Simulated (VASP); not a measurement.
Write the native input for VASP 6.6.1 that does the following.

```
Task                   : single point
Functional             : PBE
Dispersion             : D3(BJ)
Potentials or basis    : VASP PAW PBE potentials, release 64 (Mo_sv)
Cutoff                 : 500 eV
k mesh                 : 18 × 18 × 18
Occupations            : gaussian, width 0.1 eV
Spin                   : no spin polarisation
Dipole correction      : no
Further INCAR settings : ALGO = Normal; EDIFF = 1e-06; NBANDS = 13
```

The structure of Mo lies in POSCAR:

```
Mo
1.0
   -1.5650994389      1.5650994389      1.5650994389
    1.5650994389     -1.5650994389      1.5650994389
    1.5650994389      1.5650994389     -1.5650994389
Mo
1
Direct
    0.0000000000      0.0000000000      0.0000000000
```

One way to write it, as run:

INCAR

```
  ALGO = Normal
  EDIFF = 1E-6
  ENCUT = 500
  GGA = PE
  GGA_COMPAT = False
  ISIF = 2
  ISMEAR = 0
  IVDW = 12
  LASPH = True
  LCHARG = True
  LELF = True
  LREAL = False
  LVHAR = True
  LWAVE = False
  NBANDS = 13
  NELM = 120
  PREC = Accurate
  SIGMA = 0.1
```

KPOINTS

```
k-points
0
Gamma
  18 18 18
```

Potentials or basis: VASP PAW PBE potentials, release 64 (Mo_sv).

Launch:

```bash
$ cat potpaw_PBE.64/Mo_sv/POTCAR > POTCAR
$ mpirun -np 1 vasp_std > vasp.out
```

Results of the run:

```json
{
 "Pressure": "0.6 GPa",
 "Band gap on the k mesh": "zero (bands 7 and 8 overlap by 5.49 eV)",
 "Dispersion energy per atom": "-0.728 eV"
}
```

Wall time 21 s on 1 thread of Intel Xeon 8481C (shared host), peak memory 0.16 GiB.
